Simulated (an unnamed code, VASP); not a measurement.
Two plane-wave programs on C

```
C
1.0
     0.00000    1.76572    1.76572
     1.76572    0.00000    1.76572
     1.76572    1.76572    0.00000
C
2
Direct
  0.00000 0.00000 0.00000
  0.25000 0.25000 0.25000
```

Alike in both runs: functional LDA; k mesh 12 × 12 × 12; occupations gaussian, width 0.02 eV; no spin polarisation.

The unnamed code relaxed the structure, and its values are those at the end. VASP's run is a single point on that final structure, the one shown.

|  | VASP | unnamed code |
| --- | --- | --- |
| version | VASP 6.6.1 | unnamed code |
| potentials or method | VASP PAW LDA potentials, release 64 (C_h) | scalar-relativistic, plane waves, PAW |
| plane-wave cutoff (eV) | 1300 | 420 |
| valence electrons in the cell | 8 | 8 |

```tsv
	VASP	unnamed code	unnamed code less VASP
gap on the k mesh at the Fermi level (eV)	4.20	4.20	+0.002
least direct gap on the mesh (eV)	5.63	5.62	-0.004
pressure (GPa)	1.0	0.0	-1.03
```

The unnamed code warns that its potentials were made for another functional, while VASP's fit it. LDA's correlation is that of Perdew and Zunger in VASP and of Perdew and Wang (1992) in the unnamed code.

Run times:

- unnamed code: 1.1 s of wall time on 8 threads of an Intel Xeon Platinum 8259CL (Skylake/Cascade Lake), started by `dft run input.yaml --threads 8 --pin off --max-ram 24576MiB --backend cpu --events-out ev --progress --plain --runs-dir out`.

Each run was timed once on a shared host, so it is rough. The unnamed code's time covers its whole relaxation, of 4 steps. The unnamed code was a development build.
